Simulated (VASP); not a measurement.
Wanted: the native input for a VASP 6.6.1 run.

* Task: relaxation of cell and atoms
* Functional: PBEsol
* Potentials or basis: VASP PAW PBE potentials, release 64 (Mo_sv)
* Cutoff: 600 eV
* k mesh: 18 × 18 × 18
* Occupations: gaussian, width 0.1 eV
* Spin: no spin polarisation
* Dipole correction: no
* Further INCAR settings: ALGO = Fast; EDIFF = 1e-06; IBRION = 2; EDIFFG = -0.01; NSW = 100; ISIF = 3

The structure of Mo lies in POSCAR:

```
Mo
1.0
    1.4844462124      0.8570454203      2.0517022410
   -1.4844462124      0.8570454203      2.0517022410
    0.0000000000     -1.7140908406      2.0517022410
Mo
1
Direct
    0.5000000000      0.5000000000      0.5000000000
```

The input as run:

INCAR

```
  PREC = Accurate
  ENCUT = 600
  EDIFF = 1E-6
  ISMEAR = 0
  SIGMA = 0.1
  LREAL = False
  LASPH = True
  NELM = 60
  ALGO = Fast
  ISIF = 3
  LWAVE = False
  LCHARG = False
  GGA = PS
  IBRION = 2
  NSW = 100
  EDIFFG = -0.01
```

KPOINTS

```
regular mesh
0
Gamma
  18 18 18
```

Potentials or basis: VASP PAW PBE potentials, release 64 (Mo_sv).

Command:

```console
$ cat potpaw_PBE.64/Mo_sv/POTCAR > POTCAR
$ mpirun -np 1 vasp_std > vasp.out
```

It gave:

- Relaxed volume: 15.74 Å³/atom
- Relaxed cell: a = 2.678 Å, b = 2.678 Å, c = 2.678 Å, α = 67.49°, β = 67.49°, γ = 67.49°
- Space group after relaxing (to 0.1 Å): R-3m (No. 166)
- Energy gained by relaxing: 0.4 meV/atom
- Ionic steps: 10
- Pressure after relaxing: 0.1 GPa
- Band gap on the k mesh: zero (bands 7 and 8 overlap by 4.07 eV)

Caveat: the PAW data sets were made with another functional, which shifts forces and pressure a little.

Wall time 14 min on 1 thread of Oxide Virtual Turin-like Processor (shared host), peak memory 0.22 GiB.
